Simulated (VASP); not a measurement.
Here is a VASP 6.6.1 calculation.

The input INCAR:

```
SYSTEM = Al
PREC = Accurate ; ENCUT = 520
EDIFF = 1E-6 ; ISMEAR = -1
SIGMA = 0.05 ; LREAL = Auto
LASPH = .TRUE. ; NELM = 60
ALGO = Normal ; ISIF = 2
LWAVE = .FALSE. ; LCHARG = .FALSE.
GGA = PE ; NBANDS = 62
```

Contents of KPOINTS:

```
regular mesh
0
G
  2 2 1
  0 0 0
```

Contents of POSCAR:

```
Al
1.0
    8.5913470000      0.0000000000      0.0000000000
    4.2956740000      7.4403250000      0.0000000000
    0.0000000000      0.0000000000     15.6765370000
Al
28
Direct
    0.1111123195      0.1111107378      0.0637895984
    0.4444477091      0.1111107378      0.0637895984
    0.7777830988      0.1111107378      0.0637895984
    0.1111138883      0.4444429511      0.0637895984
    0.4444492779      0.4444429511      0.0637895984
    0.7777730280      0.4444429511      0.0637895984
    0.1111154570      0.7777751644      0.0637895984
    0.4444508467      0.7777751644      0.0637895984
    0.7777745968      0.7777751644      0.0637895984
   -0.0109817238      0.1820081784      0.2197041349
    0.3030705679      0.1718742125      0.2154429897
    0.5679049681      0.2228128476      0.2437336766
   -0.0580196210      0.4855970673      0.2639741162
    0.2237370687      0.5423822212      0.2354920605
    0.5916431530      0.5262942143      0.2260001683
   -0.0738665707      0.8789804209      0.2230467099
    0.2803462863      0.8402052330      0.2396511423
    0.5899172523      0.8508364890      0.2292343009
   -0.0011852637     -0.0247032220      0.3545681039
    0.2936343072     -0.0081044847      0.3968542287
    0.6521024272     -0.0725237137      0.3878662743
    0.0014019842      0.3355364181      0.4161059295
    0.3852385971      0.2664265338      0.3763267359
    0.6772784124      0.2216569841      0.4286023118
    0.0362883882      0.6035220236      0.4497039110
    0.3953900456      0.5812514910      0.3927972103
    0.6841031813      0.6187229725      0.3994058126
   -0.2756822494      0.4347121934      0.5384480003
```

Potentials or basis: VASP PAW PBE potentials, release 64 (Al).

Command:

```console
$ cat potpaw_PBE.64/Al/POTCAR > POTCAR
$ mpirun -np 1 vasp_std > vasp.out
```

**Question.** What does it give for the largest force?

**Answer.** 2.301 eV/Å.

Forces on the atoms (eV/Å):
```
Al   0.220 -0.222 -0.103
Al   0.310 -0.178 -0.240
Al  -0.004 -0.013  0.661
Al   0.029  0.019  0.562
Al  -0.051  0.004  0.566
Al   0.070 -0.062  0.623
Al  -0.062 -0.107  0.466
Al  -0.005 -0.087  0.477
Al   0.075 -0.004  0.566
Al  -1.248 -0.036 -0.055
Al  -0.992  0.476  0.331
Al   1.620 -0.399 -0.915
Al   0.252  1.267 -0.330
Al   0.189 -0.013 -0.377
Al   0.232 -0.437 -0.187
Al  -1.246 -0.358 -1.632
Al  -0.218  0.078 -0.365
Al   0.874 -0.566 -0.370
Al   0.225  0.234  1.785
Al   0.511 -0.107 -0.300
Al   0.634  0.186  0.081
Al  -0.199 -1.502  0.019
Al  -2.159  0.668  0.432
Al   1.130 -0.019 -0.120
Al   0.730  0.746 -0.665
Al  -0.508  0.210 -0.047
Al  -0.195  0.363 -0.786
Al  -0.214 -0.141 -0.077
```

Caveat: the k points lie up to 0.42 Å⁻¹ apart; the atoms stand as in a frame of molecular dynamics; there is no dipole correction, which matters where the two faces differ.

The PBE single point behind this (28 atoms in its input) needed 13 min (wall time) on one MPI rank of Intel Xeon 8259CL. The host was shared with other jobs, which can slow a run.
